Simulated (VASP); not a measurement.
Runs of VASP 6.6.1 on Ga. The structure is that of space group Pm-3m (No. 221), or close to it. The cells are those of the table. 

```csv
task,cell,cutoff (eV),gap on the mesh (eV),pressure (GPa)
single point,"a = 2.735 Å, 1 atom",520,none,-0.8
electric field gradients,"a = 2.753 Å, 1 atom",520,none,-1.5
electric field gradients,"a = 2.681 Å, 1 atom",520,none,2.3
single point,"a = 2.699 Å, 1 atom",520,none,1.1
electric field gradients,"a = 2.717 Å, 1 atom",520,none,0.1
electric field gradients,"a = 2.699 Å, 1 atom",520,none,1.1
relaxation of cell and atoms,"relaxed from a = 2.567 Å, 1 atom",600,none,0.0
single point,"a = 2.753 Å, 1 atom",520,none,(a)
single point,"a = 2.717 Å, 1 atom",520,none,0.1
electric field gradients,"a = 2.735 Å, 1 atom",520,none,-0.8
```

Alike in all rows: level PBE; potentials or basis VASP PAW PBE potentials, release 64 (Ga_d); no spin polarisation; k mesh 16 × 16 × 16; smearing fermi-dirac 0.08 eV.

Question: Estimate the missing entries.

Answer: (a) -1.6.

A k mesh can miss the band edges, and the runs leave out spin-orbit coupling on Ga.

A gap of «none» marks levels without a gap at the run's occupations.

Time and hardware: 10 timed runs behind this took 9.2 to 38 s of wall time each (median 13 s), on one MPI rank of Intel Xeon 6975P-C (Granite Rapids). Of these: PBE single point (4 runs), 9.2 to 11 s each; PBE cell relaxation, 38 s. The times give a sense of scale, and aren't a controlled comparison. The hosts were shared, so the times are rough.
